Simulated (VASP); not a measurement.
The system is WSe2.

```
W Se
1.0
     3.29000    0.00000    0.00000
    -1.64500    2.84922    0.00000
     0.00000    0.00000   12.97000
W Se
2 4
Direct
  0.33333 0.66667 0.25000
  0.66667 0.33333 0.75000
  0.33333 0.66667 0.62100
  0.66667 0.33333 0.12100
  0.33333 0.66667 0.87900
  0.66667 0.33333 0.37900
```

| Item | Value |
| --- | --- |
| Program | VASP 6.6.1 |
| Task | relaxation of cell and atoms |
| Functional | r2SCAN |
| Potentials or basis | VASP PAW PBE potentials, release 64 (W_sv, Se) |
| Cutoff | 600 eV |
| k mesh | 10 × 10 × 2 |
| Occupations | fermi-dirac, width 0.1 eV |
| Spin | no spin polarisation |

At the start: pressure 2.0 GPa; volume 20.26 Å³/atom.

Task: How do energy, volume and symmetry change on relaxing?

Result: Over 33 steps the energy falls by 9.9 meV/atom and the volume is 21.77 Å³/atom (+7.4 %); space group P6_3/mmc (No. 194, to 0.1 Å) before and after.

The path:
```csv
step,energy change (eV),largest force (eV/Å),pressure (GPa),volume (Å³)
1,0.0000,0.1143,2.03,121.58
2,0.0014,0.5461,-2.58,126.15
3,-0.0147,0.3294,-0.30,123.78
4,-0.0266,0.0955,0.06,124.72
5,-0.0269,0.0603,0.13,124.86
6,-0.0367,0.0491,0.10,125.63
7,-0.0545,0.0152,0.13,127.94
8,-0.0545,0.0644,0.61,132.48
9,-0.0586,0.0454,0.44,130.58
10,-0.0424,0.3127,-2.21,133.64
11,-0.0591,0.0093,0.02,131.04
12,-0.0591,0.0268,0.00,131.16
13,-0.0592,0.0085,0.01,131.10
14,-0.0592,0.0064,-0.10,131.15
15,-0.0592,0.0039,-0.02,131.11
16,-0.0593,0.0038,-0.01,131.06
17,-0.0593,0.0020,0.02,130.92
18,-0.0593,0.0016,0.02,130.86
19,-0.0593,0.0002,0.05,130.76
20,-0.0593,0.0004,0.04,130.80
21,-0.0593,0.0006,0.03,130.79
22,-0.0593,0.0014,0.03,130.76
23,-0.0593,0.0047,0.01,130.70
24,-0.0593,0.0112,-0.03,130.59
25,-0.0593,0.0072,-0.01,130.66
26,-0.0593,0.0031,0.01,130.64
27,-0.0593,0.0004,0.02,130.62
28,-0.0593,0.0077,0.05,130.59
29,-0.0593,0.0017,0.02,130.62
30,-0.0593,0.0014,0.02,130.62
31,-0.0593,0.0006,0.02,130.62
32,-0.0593,0.0007,0.02,130.62
33,-0.0593,0.0001,0.01,130.63
```

Final structure:
```
W Se
1.0
     3.31755    0.00000    0.00000
    -1.65877    2.87308    0.00000
     0.00000    0.00000   13.70514
W Se
2 4
Direct
  0.33333 0.66667 0.25000
  0.66667 0.33333 0.75000
  0.33333 0.66667 0.62865
  0.66667 0.33333 0.12865
  0.33333 0.66667 0.87135
  0.66667 0.33333 0.37135
```

Caveat: the PAW data sets were made with another functional, which shifts forces and pressure a little.

Timing: the r2SCAN cell relaxation behind this (6 atoms in its input) took 90 min of wall time on one MPI rank of Intel Xeon 6975P-C (Granite Rapids). Command: `mpirun -np 1 vasp_std > vasp.out`. The host was shared with other jobs.
